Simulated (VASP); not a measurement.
F: single point with PBEsol

Crystal: F.

```
F
1.0
     3.31139   -1.83912    0.00000
     3.31139    1.83912    0.00000
     0.00000    0.00000    6.63225
F
4
Cartesian
  3.3114 -1.5153 0.6217
  3.3114 -0.3238 3.9379
  3.3114 0.3238 2.6944
  3.3114 1.5153 6.0105
```

- Program: VASP 6.6.1
- Task: single point
- Functional: PBEsol
- Potentials or basis: VASP PAW PBE potentials, release 64 (F)
- Cutoff: 520 eV
- k mesh: 8 × 8 × 4
- Occupations: gaussian, width 0.02 eV
- Spin: no spin polarisation
- Dipole correction: no
- Further INCAR settings: ALGO = Normal; EDIFF = 1e-06; NBANDS = 22

```json
{"Pressure": "0.3 GPa", "Largest force": "0.432 eV/Å", "Band gap on the k mesh": "3.18 eV"}
```

Forces on the atoms (eV/Å):
```
F    0.000  0.198  0.384
F    0.000 -0.198  0.384
F    0.000  0.198 -0.384
F    0.000 -0.198 -0.384
```

Stress tensor (GPa, compression positive):
```
-0.55  0.00  0.00
 0.00 -0.01  0.00
 0.00  0.00  1.46
```

Levels at points of the mesh, in eV from the valence-band top:
| k point | band 10 | band 11 | band 12 | band 13 | band 14 | band 15 | band 16 | band 17 | band 18 | band 19 |
| --- | --- | --- | --- | --- | --- | --- | --- | --- | --- | --- |
| (0.00, 0.00, 0.00) | -3.46 | -0.36 | -0.14 | -0.04 | 0.00 | 3.18 | 3.80 | 8.60 | 11.43 | 12.27 |
| (0.50, 0.00, 0.00) | -3.59 | -0.18 | -0.18 | -0.11 | -0.11 | 3.55 | 3.55 | 12.23 | 12.23 | 14.79 |
| (0.50, 0.50, 0.00) | -3.49 | -0.38 | -0.36 | -0.04 | 0.00 | 3.29 | 3.78 | 11.50 | 13.15 | 13.80 |
| (0.00, 0.00, 0.50) | -3.49 | -0.21 | -0.21 | -0.07 | -0.07 | 3.46 | 3.46 | 9.53 | 9.53 | 15.34 |
| (0.50, 0.00, 0.50) | -3.59 | -0.15 | -0.15 | -0.07 | -0.07 | 3.53 | 3.53 | 12.83 | 12.83 | 12.98 |
| (0.50, 0.50, 0.50) | -3.53 | -0.22 | -0.22 | -0.17 | -0.17 | 3.52 | 3.52 | 12.16 | 12.16 | 13.91 |

Wall time 90 s on 1 thread of Oxide Virtual Turin-like Processor (shared host), peak memory 0.19 GiB.

Caveat: this functional lacks dispersion, which holds the molecules together, so the pressure and a relaxed volume are unreliable; the PAW data sets were made with another functional, which shifts forces and pressure a little. A k mesh can miss the band edges.
